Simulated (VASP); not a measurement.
# Fe (P6_3/mmc) in VASP: a series of runs

Fe is run at these levels: PBE; tasks: single point, relaxation of cell and atoms.

Everything below comes from runs of VASP 6.6.1. Logs are shortened: lines on timing, memory, paths and dates and some standing lists are left out, and cuts for length are marked.

### Step 1. The cell of the first run

Symmetry: P6_3/mmc, No. 194, hexagonal system. Conventional cell: a = 2.461 Å, b = 2.461 Å, c = 3.890 Å, α = 90.00°, β = 90.00°, γ = 120.00°. Fe (site symmetry -6m2) has 12 Fe at 2.41 to 2.46 Å within 3.2 Å.

### Step 2. Single point, PBE

File INCAR:

```
SYSTEM = Fe
ALGO = Normal
EDIFF = 1E-6
ENCUT = 520
GGA = PE
ISIF = 2
ISMEAR = 0
LASPH = .True.
LCHARG = .True.
LELF = .True.
LREAL = .False.
LVHAR = .True.
LWAVE = .False.
NBANDS = 15
NELM = 100
PREC = Accurate
SIGMA = 0.1
```

File KPOINTS:

```
k-points
0
Gamma
  27 27 14
  0 0 0
```

File POSCAR:

```
Fe
1.0
    2.4605860541      0.0000000000      0.0000000000
   -1.2302930271      2.1309300311      0.0000000000
    0.0000000000      0.0000000000      3.8897120521
Fe
2
Direct
    0.3333333333      0.6666666667      0.7500000000
    0.6666666667      0.3333333333      0.2500000000
```

Potentials or basis: VASP PAW PBE potentials, release 64 (Fe).

Started as:

```bash
> cat potpaw_PBE.64/Fe/POTCAR > POTCAR
> mpirun -np 1 vasp_std > vasp.out
```

OUTCAR:

```text
SYSTEM = Fe
   EDIFF = 1E-6
   ENCUT = 520
   GGA = PE
   ISIF = 2
   ISMEAR = 0
   LASPH = .True.
   LREAL = .False.
   NELM = 100
   PREC = Accurate

 ion  position               nearest neighbor table
   1  0.333  0.667  0.750-   2 2.41   2 2.41   2 2.41   2 2.41   2 2.41   2 2.41
   2  0.667  0.333  0.250-   1 2.41   1 2.41   1 2.41   1 2.41   1 2.41   1 2.41

  LATTYP: Found a hexagonal cell.
 ALAT       =     2.4605860541
 C/A-ratio  =     1.5808071600

  Lattice vectors:

 A1 = (   2.4605860541,   0.0000000000,   0.0000000000)
 A2 = (  -1.2302930271,   2.1309300311,   0.0000000000)
 A3 = (   0.0000000000,   0.0000000000,   3.8897120521)

Analysis of symmetry for initial positions (statically):
=====================================================================
 Subroutine PRICEL returns:
 Original cell was already a primitive cell.

 Routine SETGRP: Setting up the symmetry group for a
 hexagonal supercell.

 Subroutine GETGRP returns: Found 24 space group operations
 (whereof 12 operations were pure point group operations)
 out of a pool of 24 trial point group operations.

The static configuration has the point symmetry D_3d.
 The point group associated with its full space group is D_6h.

Analysis of symmetry for dynamics (positions and initial velocities):
=====================================================================
 Subroutine PRICEL returns:
 Original cell was already a primitive cell.

 Routine SETGRP: Setting up the symmetry group for a
 hexagonal supercell.

 Subroutine GETGRP returns: Found 24 space group operations
 (whereof 12 operations were pure point group operations)
 out of a pool of 24 trial point group operations.

The dynamic configuration has the point symmetry D_3d.
 The point group associated with its full space group is D_6h.

 Subroutine INISYM returns: Found 24 space group operations
 (whereof 12 operations are pure point group operations),
 and found     1 'primitive' translations

----------------------------------------------------------------------------------------

                                     Primitive cell

  volume of cell :      20.3951

  direct lattice vectors                    reciprocal lattice vectors
     2.460586054  0.000000000  0.000000000     0.406407245  0.234639332  0.000000000
    -1.230293027  2.130930031  0.000000000     0.000000000  0.469278665  0.000000000
     0.000000000  0.000000000  3.889712052     0.000000000  0.000000000  0.257088439

  length of vectors
[... 91 lines left out ...]
   TEBEG  =    0.0;   TEEND  =   0.0 temperature during run
   PSTRESS=    0.0 pullay stress
   NELECT =      16.0000    total number of electrons
   NUPDOWN=      -1.0000    fix difference up-down
   EMIN   =  10.00;   EMAX   =-10.00  energy-range for DOS
   EFERMI =   0.00;   METHOD = LEGACY
   ISMEAR =     0;   SIGMA  =   0.10  broadening in eV -4-tet -1-fermi 0-gaus
   EFERMI_NEDOS =   21; number of points for ismear=-14 and -15
   IALGO  =     38    algorithm
   IMIX   =      4    mixing-type and parameters
     AMIX     =   0.40;   BMIX     =  1.00
     AMIX_MAG =   1.60;   BMIX_MAG =  1.00
  volume/ion in A,a.u.               =      10.20        68.82
  Fermi-wavevector in a.u.,A,eV,Ry     =   1.509871  2.853242 31.017331  2.279710
  Thomas-Fermi vector in A             =   2.620136
   LORBIT       =      0    0 simple, 1 ext, 2 COOP (PROOUT), +10 PAW based schemes
   GGA     = PE    functional components
   LHFCALC =     F    Hartree Fock is set to
   AEXX    =    0.0000 exact exchange contribution
   IVDW    =     0    specifies the selected vdW correction
   LEPSILON=     F    determine dielectric tensor
   LRPA    =     F    only Hartree local field effects (RPA)
 non-spin polarized calculation
 Gauss-broadening in eV      SIGMA  =   0.10
  energy-cutoff  :      520.00
  volume of cell :       20.40
 maximum number of plane-waves:       565
   NGX =  9   NGY =  9   NGZ = 15

 number of electron      16.0000007 magnetization

 Free energy of the ion-electron system (eV)
  ---------------------------------------------------
  ext. energy  EPLUGINS =         0.00000000
  ---------------------------------------------------
  free energy    TOTEN  =       -16.31374087 eV

  energy without entropy =      -16.30039864  energy(sigma->0) =      -16.30706975

 E-fermi :   6.8969     XC(G=0): -13.7879

 val. band max:        6.8965597979   @ k =   0.2963   0.2963   0.2857
 cond. band min:       6.8975507465   @ k =   0.4444   0.0370   0.5000
 fundamental gap:      0.0009909486
 Fermi energy:         6.8968603410

 k-point     1 :       0.0000    0.0000    0.0000
  band No.  band energies     occupation
      1      -2.0125      2.00000
      2       1.9727      2.00000
      3       5.2480      2.00000
      4       5.2480      2.00000
      5       5.3772      2.00000
      6       5.7123      2.00000
      7       5.7123      2.00000
      8       6.0523      2.00000
      9       6.0523      2.00000
     10       7.4411      0.00000
     11       7.6038      0.00000
     12       7.6038      0.00000
     13      15.6628      0.00000
     14      28.7906      0.00000
[... 401 lines left out ...]
      2       2.6828      2.00000
      3       2.9967      2.00000
      4       4.4479      2.00000
      5       5.0343      2.00000
      6       5.4684      2.00000
      7       5.6573      2.00000
      8       7.4177      0.00000
      9       7.5259      0.00000
     10       7.9374      0.00000
     11       8.1287      0.00000
     12      14.2141      0.00000
     13      16.2514      0.00000
     14      18.1755      0.00000
     15      22.9484      0.00000

 [... further k-points ...]

------------------------ aborting loop because EDIFF is reached ----------------------------------------

  FORCE on cell =-STRESS in cart. coord.  units (eV):
  Direction    XX          YY          ZZ          XY          YZ          ZX
  --------------------------------------------------------------------------------------
  -------------------------------------------------------------------------------------
  Total       -0.0750405     -0.0750405     -0.1015911      0.0000000      0.0000000      0.0000000
  in kB       -5.8949648     -5.8949648     -7.9807023      0.0000000      0.0000000      0.0000000
  external PRESSURE =      -6.5902106 kB  Pullay stress =       0.0000000 kB

 VOLUME and BASIS-vectors are now :
 -----------------------------------------------------------------------------
  energy-cutoff  :      520.00
  volume of cell :       20.40
      direct lattice vectors                 reciprocal lattice vectors
     2.460586054  0.000000000  0.000000000     0.406407245  0.234639332  0.000000000
    -1.230293027  2.130930031  0.000000000     0.000000000  0.469278665  0.000000000
     0.000000000  0.000000000  3.889712052     0.000000000  0.000000000  0.257088439

 POSITION                                       TOTAL-FORCE (eV/Angst)
 -----------------------------------------------------------------------------------
     -0.00000      1.42062      2.91728         0.000000      0.000000      0.000000
      1.23029      0.71031      0.97243        -0.000000      0.000000      0.000000
 -----------------------------------------------------------------------------------
    total drift:                                0.000000      0.000000     -0.000000

  FREE ENERGIE OF THE ION-ELECTRON SYSTEM (eV)
  ---------------------------------------------------
  free  energy   TOTEN  =       -16.3137408692 eV

  energy  without entropy=      -16.3003986382  energy(sigma->0) =      -16.30706975
```

Wall time 2.1 min (1 thread of AMD EPYC 7R43 (Zen 3), shared host); peak memory 0.23 GiB.

What came out:

```
Free energy            : -16.3137 eV
Pressure               : -0.7 GPa
Band gap on the k mesh : zero (band 8 reaches 7.80 eV, above the bottom of band 9 at 5.89 eV)
```

Caveat: the run has no spin polarisation.

[end of part 1 of 2]
